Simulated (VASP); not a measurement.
## H2Ir12O: single point with PBE+D3(BJ)

H2Ir12O, a slab with vacuum:

```
Ir O H
1.0
     5.43132    0.00000    0.00000
    -2.71566    4.70366    0.00000
     0.00000    0.00000   23.04085
Ir O H
12 1 2
Direct
  0.33333 0.16667 0.34721
  0.33333 0.66667 0.34721
  0.83333 0.16667 0.34721
  0.83333 0.66667 0.34721
  0.66678 0.33347 0.44211
  0.66734 0.83382 0.44150
  0.16597 0.33261 0.44155
  0.16584 0.83449 0.44156
  0.99918 0.49963 0.53562
  0.00171 0.99916 0.53769
  0.50041 0.49970 0.53571
  0.50021 0.00078 0.53552
  0.97606 0.01016 0.63982
  0.76860 0.88724 0.64075
  0.00431 0.20339 0.64047
```

```yaml
Program: VASP 6.6.1
Task: single point
Functional: PBE
Dispersion: D3(BJ)
Potentials_or_basis: VASP PAW PBE potentials, release 64 (Ir, O, H)
Cutoff: 520 eV
k_mesh: 4 × 4 × 1
Occupations: gaussian, width 0.1 eV
Spin: no spin polarisation
Dipole_correction: yes
Further_INCAR_settings: LREAL = Auto; ALGO = Normal; EDIFF = 1e-06; NBANDS = 71
```

```json
{
 "Largest force": "0.103 eV/Å",
 "Band gap on the k mesh": "zero (bands 58 and 59 overlap by 1.18 eV)",
 "Dispersion energy per atom": "-0.405 eV"
}
```

Forces in eV/Å, atoms in the order of the input:
```
Ir  -0.038 -0.005 -0.049
Ir  -0.009 -0.001 -0.102
Ir   0.040 -0.021 -0.030
Ir  -0.005  0.038 -0.033
Ir   0.010 -0.004  0.006
Ir   0.004  0.007  0.013
Ir  -0.005 -0.006  0.015
Ir   0.003 -0.003  0.013
Ir   0.004  0.001  0.048
Ir   0.011 -0.003  0.032
Ir  -0.004  0.002  0.048
Ir  -0.002 -0.003  0.046
O    0.032 -0.009 -0.016
H   -0.047 -0.089  0.005
H    0.006  0.096  0.005
```

Levels at points of the mesh, in eV from the Fermi level:
```
           k point  band 54  band 55  band 56  band 57  band 58  band 59  band 60  band 61  band 62  band 63
(0.00, 0.00, 0.00)     0.45     0.45     0.50     0.66     0.66     0.71     0.89     0.93     0.96     0.96
(0.50, 0.00, 0.00)    -1.19    -1.00    -0.98    -0.55    -0.53    -0.50    -0.39    -0.33    -0.23     0.39
(0.00, 0.50, 0.00)    -1.19    -1.00    -0.98    -0.56    -0.52    -0.50    -0.39    -0.33    -0.22     0.38
(0.50, 0.50, 0.00)    -1.18    -1.00    -0.98    -0.54    -0.52    -0.51    -0.39    -0.33    -0.20     0.37
```

Wall time 44 min on 1 thread of Intel Xeon 8259CL, on a shared host, peak memory 0.77 GiB.

Caveat: spin-orbit coupling is left out, which moves the levels of the heavy elements.
